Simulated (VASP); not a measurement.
# Ge2TeO4 (P-3m1) in VASP: single point with PBE

Aim: the single point of Ge2TeO4 with PBE.

Everything below comes from runs of VASP 6.6.1. Logs are shortened: lines on timing, memory, paths and dates and some standing lists are left out, and cuts for length are marked.

## Step 1: The cell of the first run

It takes space group P-3m1 (No. 164, trigonal). Conventional cell: a = 5.914 Å, b = 5.914 Å, c = 4.086 Å, α = 90.00°, β = 90.00°, γ = 120.00°. Within 2.4 Å of Ge (site symmetry 3m) lie 3 O at 1.81 Å. Within 2.7 Å of Te (site symmetry -3m) lie 2 O at 2.04 Å. Within 2.4 Å of O (site symmetry 2/m) lie 2 Ge at 1.81 Å. O (site symmetry -3m) has 2 Te at 2.04 Å within 2.7 Å.

The cell was generated, and may not be a known phase.

## Step 2: Single point, PBE

INCAR reads:

```
SYSTEM = Ge2TeO4
  PREC = Accurate
  ENCUT = 600
  EDIFF = 1E-6
  ISMEAR = 0
  SIGMA = 0.15
  LREAL = .False.
  LASPH = .True.
  NELM = 120
  ALGO = Normal
  ISIF = 2
  LWAVE = .False.
  LCHARG = .False.
  GGA = PE
  NBANDS = 38
  GGA_COMPAT = .False.
```

KPOINTS reads:

```
regular mesh
0
Gamma
  3 3 3
  0 0 0
```

POSCAR reads:

```
Ge2TeO4
1.0
    5.9139973682     -0.0000000034      0.0000000000
   -2.9569986812      5.1216719605      0.0000000000
    0.0000000000      0.0000000000      4.0861245815
Ge Te O
2 1 4
Direct
    0.3333333333      0.6666666667      0.3561868944
    0.6666666667      0.3333333333      0.6438131056
    0.0000000000      0.0000000000      0.0000000000
    0.5000000000      0.0000000000      0.5000000000
    0.0000000000      0.5000000000      0.5000000000
    0.5000000000      0.5000000000      0.5000000000
    0.0000000000      0.0000000000      0.5000000000
```

Potentials or basis: VASP PAW PBE potentials, release 64 (Ge_d, Te, O).

Started as:

```
> cat potpaw_PBE.64/Ge_d/POTCAR potpaw_PBE.64/Te/POTCAR potpaw_PBE.64/O/POTCAR > POTCAR
> mpirun -np 1 vasp_std > vasp.out
```

OUTCAR:

```text
SYSTEM = Ge2TeO4
   PREC = Accurate
   ENCUT = 600
   EDIFF = 1E-6
   ISMEAR = 0
   LREAL = .False.
   LASPH = .True.
   NELM = 120
   ISIF = 2
   GGA = PE

 ion  position               nearest neighbor table
   1  0.333  0.667  0.356-   5 1.81   4 1.81   6 1.81
   2  0.667  0.333  0.644-   5 1.81   4 1.81   6 1.81
   3  0.000  0.000  0.000-   7 2.04   7 2.04
   4  0.500  0.000  0.500-   1 1.81   2 1.81
   5  0.000  0.500  0.500-   1 1.81   2 1.81
   6  0.500  0.500  0.500-   1 1.81   2 1.81
   7  0.000  0.000  0.500-   3 2.04   3 2.04

  LATTYP: Found a hexagonal cell.
 ALAT       =     5.9139973682
 C/A-ratio  =     0.6909243152

  Lattice vectors:

 A1 = (   5.9139973682,  -0.0000000034,   0.0000000000)
 A2 = (  -2.9569986812,   5.1216719605,   0.0000000000)
 A3 = (   0.0000000000,   0.0000000000,   4.0861245815)

Analysis of symmetry for initial positions (statically):
=====================================================================
 Subroutine PRICEL returns:
 Original cell was already a primitive cell.

 Routine SETGRP: Setting up the symmetry group for a
 hexagonal supercell.

 Subroutine GETGRP returns: Found 12 space group operations
 (whereof 12 operations were pure point group operations)
 out of a pool of 24 trial point group operations.

The static configuration has the point symmetry D_3d.

Analysis of symmetry for dynamics (positions and initial velocities):
=====================================================================
 Subroutine PRICEL returns:
 Original cell was already a primitive cell.

 Routine SETGRP: Setting up the symmetry group for a
 hexagonal supercell.

 Subroutine GETGRP returns: Found 12 space group operations
 (whereof 12 operations were pure point group operations)
 out of a pool of 24 trial point group operations.

The dynamic configuration has the point symmetry D_3d.

 Subroutine INISYM returns: Found 12 space group operations
 (whereof 12 operations are pure point group operations),
 and found     1 'primitive' translations

----------------------------------------------------------------------------------------

                                     Primitive cell

  volume of cell :     123.7669

  direct lattice vectors                    reciprocal lattice vectors
     5.913997368 -0.000000003  0.000000000     0.169090370  0.097624370  0.000000000
    -2.956998681  5.121671960  0.000000000     0.000000000  0.195248741  0.000000000
     0.000000000  0.000000000  4.086124582     0.000000000  0.000000000  0.244730668

  length of vectors
     5.913997368  5.913997368  4.086124582     0.195248741  0.195248741  0.244730668

  position of ions in fractional coordinates (direct lattice)
     0.333333333  0.666666667  0.356186894
     0.666666667  0.333333333  0.643813106
     0.000000000  0.000000000  0.000000000
     0.500000000  0.000000000  0.500000000
     0.000000000  0.500000000  0.500000000
     0.500000000  0.500000000  0.500000000
     0.000000000  0.000000000  0.500000000

  ion indices of the primitive-cell ions
   primitive index   ion index
                 1           1
                 2           2
                 3           3
                 4           4
                 5           5
                 6           6
                 7           7

----------------------------------------------------------------------------------------

 KPOINTS: regular mesh

Automatic generation of k-mesh.
 Grid dimensions read from file:
 generate k-points for:    3    3    3

 Generating k-lattice:

  Cartesian coordinates                     Fractional coordinates (reciprocal lattice)
     0.056363457  0.032541457  0.000000000     0.333333333  0.000000000  0.000000000
     0.000000000  0.065082914  0.000000000     0.000000000  0.333333333  0.000000000
     0.000000000  0.000000000  0.081576889     0.000000000  0.000000000  0.333333333

  Length of vectors
     0.065082914  0.065082914  0.081576889

  Shift w.r.t. Gamma in fractional coordinates (k-lattice)
     0.000000000  0.000000000  0.000000000

 Subroutine IBZKPT returns following result:
 ===========================================

 Found      7 irreducible k-points:

 Following reciprocal coordinates:
            Coordinates               Weight
  0.000000  0.000000  0.000000      1.000000
  0.333333  0.000000  0.000000      6.000000
  0.333333  0.333333  0.000000      2.000000
  0.000000  0.000000  0.333333      2.000000
  0.333333  0.000000  0.333333      6.000000
  0.000000  0.333333  0.333333      6.000000
  0.333333  0.333333  0.333333      4.000000
   k-points           NKPTS =      7   k-points in BZ     NKDIM =      7   number of bands    NBANDS=     38
   number of dos      NEDOS =    301   number of ions     NIONS =      7
   total plane-waves  NPLWV =  82944
   dimension x,y,z NGX =    48 NGY =   48 NGZ =   36
   dimension x,y,z NGXF=    96 NGYF=   96 NGZF=   72
   ions per type =               2   1   4
   NGX,Y,Z   is equivalent  to a cutoff of  13.49, 13.49, 14.65 a.u.
   NGXF,Y,Z  is equivalent  to a cutoff of  26.99, 26.99, 29.29 a.u.
 SYSTEM =  Ge2TeO4
   PREC   = accura    normal or accurate (medium, high low for compatibility)
   ISTART =      0    job   : 0-new  1-cont  2-samecut
   ICHARG =      2    charge: 1-file 2-atom 10-const
   ISPIN  =      1    spin polarized calculation?
   LNONCOLLINEAR =      F non collinear calculations
   LSORBIT =      F    spin-orbit coupling
   LASPH  =      T    aspherical Exc in radial PAW
   ENCUT  =  600.0 eV  44.10 Ry    6.64 a.u.  11.81 11.81  8.16*2*pi/ulx,y,z
   NELM   =    120;   NELMIN=  2; NELMDL= -5     # of ELM steps
   EDIFF  = 0.1E-05   stopping-criterion for ELM
   LREAL  =      F    real-space projection
[... 7 lines left out ...]
   TEBEG  =    0.0;   TEEND  =   0.0 temperature during run
   PSTRESS=    0.0 pullay stress
   NELECT =      58.0000    total number of electrons
   NUPDOWN=      -1.0000    fix difference up-down
   EMIN   =  10.00;   EMAX   =-10.00  energy-range for DOS
   EFERMI =   0.00;   METHOD = LEGACY
   ISMEAR =     0;   SIGMA  =   0.15  broadening in eV -4-tet -1-fermi 0-gaus
   EFERMI_NEDOS =   21; number of points for ismear=-14 and -15
   IALGO  =     38    algorithm
   IMIX   =      4    mixing-type and parameters
     AMIX     =   0.40;   BMIX     =  1.00
     AMIX_MAG =   1.60;   BMIX_MAG =  1.00
  volume/ion in A,a.u.               =      17.68       119.32
  Fermi-wavevector in a.u.,A,eV,Ry     =   1.271597  2.402969 22.000045  1.616958
  Thomas-Fermi vector in A             =   2.404521
   LORBIT       =      0    0 simple, 1 ext, 2 COOP (PROOUT), +10 PAW based schemes
   GGA     = PE    functional components
   LHFCALC =     F    Hartree Fock is set to
   AEXX    =    0.0000 exact exchange contribution
   IVDW    =     0    specifies the selected vdW correction
   LEPSILON=     F    determine dielectric tensor
   LRPA    =     F    only Hartree local field effects (RPA)
 non-spin polarized calculation
 Gauss-broadening in eV      SIGMA  =   0.15
  energy-cutoff  :      600.00
  volume of cell :      123.77
 maximum number of plane-waves:      4136
 NGX is ok and might be reduce to    48

 number of electron      57.9999982 magnetization

 Free energy of the ion-electron system (eV)
  ---------------------------------------------------
  ext. energy  EPLUGINS =         0.00000000
  ---------------------------------------------------
  free energy    TOTEN  =       -36.76738117 eV

  energy without entropy =      -36.71388439  energy(sigma->0) =      -36.74063278

 E-fermi :   2.7591     XC(G=0):  -9.3806

 val. band max:        2.7100789824   @ k =   0.0000   0.3333   0.3333
 cond. band min:       2.7966419749   @ k =   0.3333   0.0000   0.3333
 fundamental gap:      0.0865629924
 Fermi energy:         2.7591189032

 k-point     1 :       0.0000    0.0000    0.0000
  band No.  band energies     occupation
      1     -21.8810      2.00000
      2     -21.8810      2.00000
      3     -21.7598      2.00000
      4     -21.7425      2.00000
      5     -21.7425      2.00000
      6     -21.7206      2.00000
[... 30 lines left out ...]
     37      11.8714      0.00000
     38      11.8714      0.00000

 k-point     2 :       0.3333    0.0000    0.0000
  band No.  band energies     occupation
      1     -21.8818      2.00000
      2     -21.8616      2.00000
      3     -21.7975      2.00000
      4     -21.7421      2.00000
      5     -21.7261      2.00000
      6     -21.7202      2.00000
[... 30 lines left out ...]
     37      10.9596      0.00000
     38      11.0025      0.00000

 k-point     3 :       0.3333    0.3333    0.0000
  band No.  band energies     occupation
      1     -21.8826      2.00000
      2     -21.8318      2.00000
      3     -21.8318      2.00000
      4     -21.7418      2.00000
      5     -21.7211      2.00000
      6     -21.7211      2.00000
[... 30 lines left out ...]
     37      10.6334      0.00000
     38      11.3403      0.00000

 k-point     4 :       0.0000    0.0000    0.3333
  band No.  band energies     occupation
      1     -21.8817      2.00000
      2     -21.8817      2.00000
      3     -21.7588      2.00000
      4     -21.7428      2.00000
      5     -21.7428      2.00000
      6     -21.7182      2.00000
[... 30 lines left out ...]
     37      10.5605      0.00000
     38      10.6455      0.00000

 k-point     5 :       0.3333    0.0000    0.3333
  band No.  band energies     occupation
      1     -21.8824      2.00000
      2     -21.8621      2.00000
      3     -21.7978      2.00000
      4     -21.7425      2.00000
      5     -21.7250      2.00000
      6     -21.7180      2.00000
[... 30 lines left out ...]
     37      10.3553      0.00000
     38      10.4958      0.00000

 k-point     6 :       0.0000    0.3333    0.3333
  band No.  band energies     occupation
      1     -21.8823      2.00000
      2     -21.8622      2.00000
      3     -21.7977      2.00000
      4     -21.7426      2.00000
      5     -21.7249      2.00000
      6     -21.7180      2.00000
[... 30 lines left out ...]
     37      10.7092      0.00000
     38      11.3467      0.00000

 k-point     7 :       0.3333    0.3333    0.3333
  band No.  band energies     occupation
      1     -21.8830      2.00000
      2     -21.8323      2.00000
      3     -21.8323      2.00000
      4     -21.7424      2.00000
      5     -21.7193      2.00000
      6     -21.7193      2.00000
[... 30 lines left out ...]
     37      10.5601      0.00000
     38      10.7455      0.00000

------------------------ aborting loop because EDIFF is reached ----------------------------------------

  FORCE on cell =-STRESS in cart. coord.  units (eV):
  Direction    XX          YY          ZZ          XY          YZ          ZX
  --------------------------------------------------------------------------------------
  -------------------------------------------------------------------------------------
  Total       -0.2397349     -0.2397349     -0.5384259      0.0000000      0.0000000     -0.0000000
  in kB       -3.1033969     -3.1033969     -6.9699876      0.0000000      0.0000000     -0.0000000
  external PRESSURE =      -4.3922605 kB  Pullay stress =       0.0000000 kB

 VOLUME and BASIS-vectors are now :
 -----------------------------------------------------------------------------
  energy-cutoff  :      600.00
  volume of cell :      123.77
      direct lattice vectors                 reciprocal lattice vectors
     5.913997368 -0.000000003  0.000000000     0.169090370  0.097624370  0.000000000
    -2.956998681  5.121671960  0.000000000     0.000000000  0.195248741  0.000000000
     0.000000000  0.000000000  4.086124582     0.000000000  0.000000000  0.244730668

 POSITION                                       TOTAL-FORCE (eV/Angst)
 -----------------------------------------------------------------------------------
      0.00000      3.41445      1.45542        -0.000000      0.000000      0.071241
      2.95700      1.70722      2.63070         0.000000     -0.000000     -0.071241
      0.00000      0.00000      0.00000         0.000000      0.000000      0.000000
      2.95700     -0.00000      2.04306         0.000000      0.000000      0.000000
     -1.47850      2.56084      2.04306         0.000000      0.000000      0.000000
      1.47850      2.56084      2.04306         0.000000      0.000000      0.000000
      0.00000      0.00000      2.04306         0.000000      0.000000      0.000000
 -----------------------------------------------------------------------------------
    total drift:                               -0.000000      0.000000     -0.000000

  FREE ENERGIE OF THE ION-ELECTRON SYSTEM (eV)
  ---------------------------------------------------
  free  energy   TOTEN  =       -36.7673811736 eV

  energy  without entropy=      -36.7138843912  energy(sigma->0) =      -36.74063278
```

It took 50 s on 1 thread of Intel Xeon (Emerald Rapids), shared host; peak memory 0.28 GiB.

What came out:

| Quantity | Value |
| --- | --- |
| Free energy | -36.7674 eV |
| Pressure | -0.4 GPa |
| Largest force | 0.071 eV/Å |
| Band gap on the k mesh | zero (bands 29 and 30 overlap by 1.45 eV) |

Forces in eV/Å, atoms in the order of the input:
```
Ge   0.000  0.000  0.071
Ge   0.000  0.000 -0.071
Te   0.000  0.000  0.000
O    0.000  0.000  0.000
O    0.000  0.000  0.000
O    0.000  0.000  0.000
O    0.000  0.000  0.000
```

Stress tensor (GPa, compression positive):
```
-0.31  0.00  0.00
 0.00 -0.31  0.00
 0.00  0.00 -0.70
```

Levels at points of the mesh, in eV from the Fermi level:
```tsv
k point	band 27	band 28	band 29	band 30	band 31	band 32
(0.00, 0.00, 0.00)	-1.45	-1.45	1.15	1.15	1.78	4.14
```

Caveat: the k points lie up to 0.51 Å⁻¹ apart, too coarse for converged energies and pressures of a metal; spin-orbit coupling is left out, which moves the levels of the heavy elements.

The gap in the log of VASP goes by the Fermi energy; the results here count the filled bands.